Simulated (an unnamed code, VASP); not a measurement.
**Two plane-wave programs on CO**

```
CELL_PARAMETERS angstrom
0.00000 2.30046 2.30046
2.30046 0.00000 2.30046
2.30046 2.30046 0.00000
ATOMIC_POSITIONS crystal
C 0.00000 0.00000 0.00000
O 0.50000 0.50000 0.50000
```

Alike in both runs: task relaxation of cell and atoms; functional PBE; k mesh 6 × 6 × 6; occupations gaussian, width 0.1 eV; no spin polarisation.

```csv
,VASP,unnamed code
version,VASP 6.6.1,unnamed code
potentials or method,"VASP PAW PBE potentials, release 64 (C, O), cutoff 600 eV","scalar-relativistic, plane waves, PAW"
valence electrons in the cell,10,10
```

The unnamed code gave:

```
gap on the k mesh at the Fermi level, each at its own relaxed structure (eV) : 1.12
relaxed volume (Å³/atom)                                                     : 7.80
relaxed length of the cell vector where the two differ most in proportion (Å)              : 2.804
```

Problem. Estimate VASP's values.

Solution. gap on the k mesh at the Fermi level, each at its own relaxed structure (eV): 1.13; relaxed volume (Å³/atom): 7.78; relaxed length of the cell vector where the two differ most in proportion (Å): 2.803.

Noted on VASP's run: the volume moved by over 15 %.

Time and hardware:

|  | VASP | unnamed code |
| --- | --- | --- |
| wall time | not given | 4.4 s |
| run on | 1 core | 1 thread |
| processor | Intel Xeon Platinum 8259CL (Skylake/Cascade Lake) | Arm Neoverse V1 |
| launch command | `mpirun -np 1 vasp_std > vasp.out` | `dft run input.yaml --threads 1 --pin off --max-ram 2560MiB --backend cpu --events-out ev --progress --plain --runs-dir out` |

Each run was timed once on a host shared with other jobs, which can slow it. The unnamed code's time covers its whole relaxation, of 8 steps. The unnamed code was a development build. These times show the scale of the cost.
